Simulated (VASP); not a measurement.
# BaTiO3 (Pm-3m) in VASP: single point with LDA

Aim: the single point of BaTiO3 with LDA.

All numbers are computed with VASP 6.6.1; they aren't measurements. Logs are shortened: lines on timing, memory, paths and dates and some standing lists are left out, and cuts for length are marked.

## (1) The cell of the first run

It takes space group Pm-3m (No. 221, cubic). Conventional cell: a = 4.035 Å, b = 4.035 Å, c = 4.035 Å, α = 90.00°, β = 90.00°, γ = 90.00°. Ba (site symmetry m-3m) has 12 O at 2.85 Å and 8 Ti at 3.49 Å within 3.8 Å. Ti (site symmetry m-3m) has 6 O at 2.02 Å within 2.7 Å. O (site symmetry 4/mmm) has 2 Ti at 2.02 Å within 2.7 Å.

## (2) Single point, LDA

INCAR reads:

```
  ALGO = Normal
  EDIFF = 1E-6
  ENCUT = 600
  GGA = CA
  GGA_COMPAT = False
  ISIF = 2
  ISMEAR = 0
  LASPH = True
  LCHARG = True
  LELF = True
  LREAL = False
  LVHAR = True
  LWAVE = False
  NBANDS = 28
  NELM = 120
  PREC = Accurate
  SIGMA = 0.02
```

KPOINTS reads:

```
k-points
0
Gamma
  8 8 8
```

POSCAR reads:

```
BaTiO3
1.0
    4.0354200000      0.0000000000      0.0000000000
    0.0000000000      4.0354200000      0.0000000000
    0.0000000000      0.0000000000      4.0354200000
Ba Ti O
1 1 3
Direct
    0.0000000000      0.0000000000      0.0000000000
    0.5000000000      0.5000000000      0.5000000000
    0.5000000000      0.5000000000      0.0000000000
    0.0000000000      0.5000000000      0.5000000000
    0.5000000000      0.0000000000      0.5000000000
```

Potentials or basis: VASP PAW LDA potentials, release 64 (Ba_sv, Ti_sv, O).

On the command line:

```console
$ cat potpaw_LDA.64/Ba_sv/POTCAR potpaw_LDA.64/Ti_sv/POTCAR potpaw_LDA.64/O/POTCAR > POTCAR
$ mpirun -np 1 vasp_std > vasp.out
```

OUTCAR:

```text
EDIFF = 1E-6
   ENCUT = 600
   GGA = CA
   ISIF = 2
   ISMEAR = 0
   LASPH = True
   LREAL = False
   NELM = 120
   PREC = Accurate

 ion  position               nearest neighbor table
   1  0.000  0.000  0.000-   3 2.85   4 2.85   5 2.85   4 2.85   5 2.85   3 2.85   4 2.85   4 2.85
                             3 2.85   5 2.85   5 2.85   3 2.85   2 3.49   2 3.49   2 3.49   2 3.49
   2  0.500  0.500  0.500-   3 2.02   4 2.02   5 2.02   3 2.02   5 2.02   4 2.02   1 3.49   1 3.49
                             1 3.49   1 3.49   1 3.49   1 3.49   1 3.49   1 3.49
   3  0.500  0.500  0.000-   2 2.02   2 2.02   1 2.85   1 2.85   1 2.85   1 2.85
   4  0.000  0.500  0.500-   2 2.02   2 2.02   1 2.85   1 2.85   1 2.85   1 2.85
   5  0.500  0.000  0.500-   2 2.02   2 2.02   1 2.85   1 2.85   1 2.85   1 2.85

  LATTYP: Found a simple cubic cell.
 ALAT       =     4.0354200000

  Lattice vectors:

 A1 = (   4.0354200000,   0.0000000000,   0.0000000000)
 A2 = (   0.0000000000,   4.0354200000,   0.0000000000)
 A3 = (   0.0000000000,   0.0000000000,   4.0354200000)

Analysis of symmetry for initial positions (statically):
=====================================================================
 Subroutine PRICEL returns:
 Original cell was already a primitive cell.

 Routine SETGRP: Setting up the symmetry group for a
 simple cubic supercell.

 Subroutine GETGRP returns: Found 48 space group operations
 (whereof 48 operations were pure point group operations)
 out of a pool of 48 trial point group operations.

The static configuration has the point symmetry O_h .

Analysis of symmetry for dynamics (positions and initial velocities):
=====================================================================
 Subroutine PRICEL returns:
 Original cell was already a primitive cell.

 Routine SETGRP: Setting up the symmetry group for a
 simple cubic supercell.

 Subroutine GETGRP returns: Found 48 space group operations
 (whereof 48 operations were pure point group operations)
 out of a pool of 48 trial point group operations.

The dynamic configuration has the point symmetry O_h .

 Subroutine INISYM returns: Found 48 space group operations
 (whereof 48 operations are pure point group operations),
 and found     1 'primitive' translations

----------------------------------------------------------------------------------------

                                     Primitive cell

  volume of cell :      65.7153

  direct lattice vectors                    reciprocal lattice vectors
     4.035420000  0.000000000  0.000000000     0.247805681  0.000000000  0.000000000
     0.000000000  4.035420000  0.000000000     0.000000000  0.247805681  0.000000000
     0.000000000  0.000000000  4.035420000     0.000000000  0.000000000  0.247805681

  length of vectors
     4.035420000  4.035420000  4.035420000     0.247805681  0.247805681  0.247805681

  position of ions in fractional coordinates (direct lattice)
     0.000000000  0.000000000  0.000000000
     0.500000000  0.500000000  0.500000000
     0.500000000  0.500000000  0.000000000
     0.000000000  0.500000000  0.500000000
     0.500000000  0.000000000  0.500000000

  ion indices of the primitive-cell ions
   primitive index   ion index
                 1           1
                 2           2
                 3           3
                 4           4
                 5           5

----------------------------------------------------------------------------------------

 KPOINTS: k-points

Automatic generation of k-mesh.
 Grid dimensions read from file:
 generate k-points for:    8    8    8

 Generating k-lattice:

  Cartesian coordinates                     Fractional coordinates (reciprocal lattice)
     0.030975710  0.000000000  0.000000000     0.125000000  0.000000000  0.000000000
     0.000000000  0.030975710  0.000000000     0.000000000  0.125000000  0.000000000
     0.000000000  0.000000000  0.030975710     0.000000000  0.000000000  0.125000000

  Length of vectors
     0.030975710  0.030975710  0.030975710

  Shift w.r.t. Gamma in fractional coordinates (k-lattice)
     0.000000000  0.000000000  0.000000000

 Subroutine IBZKPT returns following result:
 ===========================================

 Found     35 irreducible k-points:

 Following reciprocal coordinates:
            Coordinates               Weight
  0.000000  0.000000  0.000000      1.000000
  0.125000  0.000000  0.000000      6.000000
  0.250000  0.000000  0.000000      6.000000
  0.375000  0.000000  0.000000      6.000000
  0.500000  0.000000  0.000000      3.000000
  0.125000  0.125000  0.000000     12.000000
[... 16 lines left out ...]
  0.375000  0.375000  0.125000     24.000000
  0.500000  0.375000  0.125000     24.000000
 [... further k-points ...]
   k-points           NKPTS =     35   k-points in BZ     NKDIM =     35   number of bands    NBANDS=     28
   number of dos      NEDOS =    301   number of ions     NIONS =      5
   total plane-waves  NPLWV =  32768
   dimension x,y,z NGX =    32 NGY =   32 NGZ =   32
   dimension x,y,z NGXF=    64 NGYF=   64 NGZF=   64
   ions per type =               1   1   3
   NGX,Y,Z   is equivalent  to a cutoff of  13.18, 13.18, 13.18 a.u.
   NGXF,Y,Z  is equivalent  to a cutoff of  26.37, 26.37, 26.37 a.u.
 SYSTEM =  unknown system
   PREC   = accura    normal or accurate (medium, high low for compatibility)
   ISTART =      0    job   : 0-new  1-cont  2-samecut
   ICHARG =      2    charge: 1-file 2-atom 10-const
   ISPIN  =      1    spin polarized calculation?
   LNONCOLLINEAR =      F non collinear calculations
   LSORBIT =      F    spin-orbit coupling
   LASPH  =      T    aspherical Exc in radial PAW
   ENCUT  =  600.0 eV  44.10 Ry    6.64 a.u.   8.06  8.06  8.06*2*pi/ulx,y,z
   NELM   =    120;   NELMIN=  2; NELMDL= -5     # of ELM steps
   EDIFF  = 0.1E-05   stopping-criterion for ELM
   LREAL  =      F    real-space projection
   EDIFFG = 0.1E-04   stopping-criterion for IOM
   NSW    =      0    number of steps for IOM
   IBRION =     -1    ionic relax: 0-MD 1-quasi-New 2-CG
   NFREE  =      0    steps in history (QN), initial steepest desc. (CG)
   ISIF   =      2    stress and relaxation
   ISYM   =      2    0-nonsym 1-usesym 2-fastsym
   POTIM  = 0.5000    time-step for ionic-motion
   TEBEG  =    0.0;   TEEND  =   0.0 temperature during run
   PSTRESS=    0.0 pullay stress
   NELECT =      40.0000    total number of electrons
   NUPDOWN=      -1.0000    fix difference up-down
   EMIN   =  10.00;   EMAX   =-10.00  energy-range for DOS
   EFERMI =   0.00;   METHOD = LEGACY
   ISMEAR =     0;   SIGMA  =   0.02  broadening in eV -4-tet -1-fermi 0-gaus
   EFERMI_NEDOS =   21; number of points for ismear=-14 and -15
   IALGO  =     38    algorithm
   IMIX   =      4    mixing-type and parameters
     AMIX     =   0.40;   BMIX     =  1.00
     AMIX_MAG =   1.60;   BMIX_MAG =  1.00
  volume/ion in A,a.u.               =      13.14        88.69
  Fermi-wavevector in a.u.,A,eV,Ry     =   1.387414  2.621832 26.190096  1.924918
  Thomas-Fermi vector in A             =   2.511637
   LORBIT       =      0    0 simple, 1 ext, 2 COOP (PROOUT), +10 PAW based schemes
   GGA     = CA    functional components
   LHFCALC =     F    Hartree Fock is set to
   AEXX    =    0.0000 exact exchange contribution
   IVDW    =     0    specifies the selected vdW correction
   LEPSILON=     F    determine dielectric tensor
   LRPA    =     F    only Hartree local field effects (RPA)
 non-spin polarized calculation
 Gauss-broadening in eV      SIGMA  =   0.02
  energy-cutoff  :      600.00
  volume of cell :       65.72
 maximum number of plane-waves:      2272
   NGX = 17   NGY = 17   NGZ = 17

 number of electron      40.0000014 magnetization

 Free energy of the ion-electron system (eV)
  ---------------------------------------------------
  ext. energy  EPLUGINS =         0.00000000
  ---------------------------------------------------
  free energy    TOTEN  =       -44.02578425 eV

  energy without entropy =      -44.02578425  energy(sigma->0) =      -44.02578425

 E-fermi :   3.5876     XC(G=0): -11.6121

 val. band max:        3.3296500399   @ k =   0.5000   0.5000   0.5000
 cond. band min:       4.9424791653   @ k =   0.0000   0.0000   0.0000
 fundamental gap:      1.6128291254
 Fermi energy:         3.5876396074

 k-point     1 :       0.0000    0.0000    0.0000
  band No.  band energies     occupation
      1     -52.6546      2.00000
      2     -29.2556      2.00000
      3     -29.2556      2.00000
      4     -29.2556      2.00000
      5     -21.3804      2.00000
      6     -13.1935      2.00000
[... 20 lines left out ...]
     27       8.1951      0.00000
     28      10.2628      0.00000

 k-point     2 :       0.1250    0.0000    0.0000
  band No.  band energies     occupation
      1     -52.6545      2.00000
      2     -29.2626      2.00000
      3     -29.2553      2.00000
      4     -29.2553      2.00000
      5     -21.3649      2.00000
      6     -13.1995      2.00000
[... 20 lines left out ...]
     27       8.4988      0.00000
     28      10.6359      0.00000

 k-point     3 :       0.2500    0.0000    0.0000
  band No.  band energies     occupation
      1     -52.6541      2.00000
      2     -29.2794      2.00000
      3     -29.2546      2.00000
      4     -29.2546      2.00000
      5     -21.3270      2.00000
      6     -13.2575      2.00000
[... 20 lines left out ...]
     27       9.2969      0.00000
     28      11.5435      0.00000

 k-point     4 :       0.3750    0.0000    0.0000
  band No.  band energies     occupation
      1     -52.6538      2.00000
      2     -29.2962      2.00000
      3     -29.2540      2.00000
      4     -29.2540      2.00000
      5     -21.2884      2.00000
      6     -13.3561      2.00000
[... 20 lines left out ...]
     27      10.2332      0.00000
     28      11.4238      0.00000

 k-point     5 :       0.5000    0.0000    0.0000
  band No.  band energies     occupation
      1     -52.6537      2.00000
      2     -29.3031      2.00000
      3     -29.2537      2.00000
      4     -29.2537      2.00000
      5     -21.2722      2.00000
      6     -13.4034      2.00000
[... 20 lines left out ...]
     27      10.6814      0.00000
     28      11.3735      0.00000

 k-point     6 :       0.1250    0.1250    0.0000
  band No.  band energies     occupation
      1     -52.6543      2.00000
      2     -29.2625      2.00000
      3     -29.2621      2.00000
      4     -29.2550      2.00000
      5     -21.3501      2.00000
      6     -13.1921      2.00000
[... 463 lines left out ...]
      5     -21.2403      2.00000
      6     -13.0671      2.00000
[... 20 lines left out ...]
     27      11.2057      0.00000
     28      11.6674      0.00000

 k-point    22 :       0.5000    0.2500    0.1250
  band No.  band energies     occupation
      1     -52.6531      2.00000
      2     -29.3011      2.00000
      3     -29.2766      2.00000
      4     -29.2596      2.00000
      5     -21.2274      2.00000
      6     -13.0711      2.00000
[... 20 lines left out ...]
     27      11.4689      0.00000
     28      11.6432      0.00000

 k-point    23 :       0.3750    0.3750    0.1250
  band No.  band energies     occupation
      1     -52.6529      2.00000
      2     -29.2935      2.00000
      3     -29.2932      2.00000
      4     -29.2592      2.00000
      5     -21.2137      2.00000
      6     -12.9088      2.00000
[... 20 lines left out ...]
     27      11.3798      0.00000
     28      12.0134      0.00000

 k-point    24 :       0.5000    0.3750    0.1250
  band No.  band energies     occupation
      1     -52.6528      2.00000
      2     -29.3001      2.00000
      3     -29.2929      2.00000
      4     -29.2589      2.00000
      5     -21.2026      2.00000
      6     -12.8499      2.00000
[... 20 lines left out ...]
     27      11.3162      0.00000
     28      12.1320      0.00000

 [... further k-points ...]

------------------------ aborting loop because EDIFF is reached ----------------------------------------

  FORCE on cell =-STRESS in cart. coord.  units (eV):
  Direction    XX          YY          ZZ          XY          YZ          ZX
  --------------------------------------------------------------------------------------
  -------------------------------------------------------------------------------------
  Total       -4.4287138     -4.4287138     -4.4287138      0.0000000      0.0000000     -0.0000000
  in kB     -107.9746911   -107.9746911   -107.9746911      0.0000000      0.0000000     -0.0000000
  external PRESSURE =    -107.9746911 kB  Pullay stress =       0.0000000 kB

 VOLUME and BASIS-vectors are now :
 -----------------------------------------------------------------------------
  energy-cutoff  :      600.00
  volume of cell :       65.72
      direct lattice vectors                 reciprocal lattice vectors
     4.035420000  0.000000000  0.000000000     0.247805681  0.000000000  0.000000000
     0.000000000  4.035420000  0.000000000     0.000000000  0.247805681  0.000000000
     0.000000000  0.000000000  4.035420000     0.000000000  0.000000000  0.247805681

 POSITION                                       TOTAL-FORCE (eV/Angst)
 -----------------------------------------------------------------------------------
      0.00000      0.00000      0.00000         0.000000      0.000000      0.000000
      2.01771      2.01771      2.01771         0.000000      0.000000      0.000000
      2.01771      2.01771      0.00000         0.000000      0.000000      0.000000
      0.00000      2.01771      2.01771         0.000000      0.000000      0.000000
      2.01771      0.00000      2.01771         0.000000      0.000000      0.000000
 -----------------------------------------------------------------------------------
    total drift:                                0.000000     -0.000000     -0.000000

  FREE ENERGIE OF THE ION-ELECTRON SYSTEM (eV)
  ---------------------------------------------------
  free  energy   TOTEN  =       -44.0257842479 eV

  energy  without entropy=      -44.0257842479  energy(sigma->0) =      -44.02578425
```

Wall time 68 s (1 thread of Intel Xeon (Emerald Rapids), shared host); peak memory 0.21 GiB.

What came out:

| Quantity | Value |
| --- | --- |
| Free energy | -44.0258 eV |
| Pressure | -10.8 GPa |
| Band gap on the k mesh | 1.61 eV (least direct gap 1.78 eV) |

Levels at points of the mesh, in eV from the valence-band top:
```tsv
k point	band 16	band 17	band 18	band 19	band 20	band 21	band 22	band 23	band 24	band 25
(0.00, 0.00, 0.00)	-1.07	-1.07	-0.16	-0.16	-0.16	1.61	1.61	1.61	3.78	3.78
(0.50, 0.00, 0.00)	-1.90	-1.83	-1.83	-0.72	-0.72	1.77	3.34	3.34	3.79	5.73
(0.50, 0.50, 0.00)	-2.67	-1.74	-0.88	-0.88	-0.09	3.34	3.34	3.74	4.60	7.44
(0.50, 0.50, 0.50)	-2.42	-2.42	0.00	0.00	0.00	3.99	3.99	3.99	6.54	6.54
```

Caveat: the cell stands under tension; spin-orbit coupling is left out, which moves the levels of the heavy elements. A k mesh can miss the band edges.
